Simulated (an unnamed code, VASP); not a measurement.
One calculation of WSe2, two programs

```xyz
3
Lattice="3.3179 0.0000 0.0000 -1.6590 2.7441 0.0000 0.0000 0.0000 16.6581" Properties=species:S:1:pos:R:3 pbc="T T T"
W     0.0000    0.0000    0.0000
Se    0.0000    1.8294    1.6623
Se    0.0000    1.8294   14.9959
```

Change from the starting cell: strain -0.0450 x Voigt [0, 1, 0, 0, 0, 0], atoms carried along.

Alike in both runs: task single point; functional PBEsol; dispersion D3(BJ); k mesh 12 × 12 × 2; occupations gaussian, width 0.05 eV; no spin polarisation.

```csv
,VASP,unnamed code
version,VASP 6.6.1,unnamed code
potentials or method,"VASP PAW PBE potentials, release 64 (W_sv, Se)","scalar-relativistic, plane waves, PAW"
plane-wave cutoff (eV),520,420
valence electrons in the cell,26,46
```

The unnamed code gave:

| Quantity | Value |
| --- | --- |
| gap on the k mesh at the Fermi level (eV) | 1.71 |
| least direct gap on the mesh (eV) | 1.75 |
| rms of the force components (eV/Å) | 0.232 |

Q: Which values does VASP return?

A: gap on the k mesh at the Fermi level (eV): 1.71; least direct gap on the mesh (eV): 1.75; rms of the force components (eV/Å): 0.256.

VASP's potentials were made for PBE, not for PBEsol. Atom by atom the forces differ by 0.032 eV/Å (rms over components). VASP's potentials hold 26 valence electrons a cell and the unnamed code's 46, so a difference there can come from the potentials and not from the codes.

Spin-orbit coupling is off throughout.

How long it took:

|  | VASP | unnamed code |
| --- | --- | --- |
| wall time | not given | 27 s |
| run on | 1 core | 1 thread |
| processor | AMD EPYC 9R45 (Zen 5) | Arm Neoverse V1 |
| launch command | `mpirun -np 1 vasp_std > vasp.out` | `dft run input.yaml --threads 1 --pin off --max-ram 2560MiB --backend cpu --events-out ev --progress --plain --runs-dir out` |

Each time is that of a single run on a shared host, so it is rough. A time includes anything else that the run computed. The unnamed code was a development build.
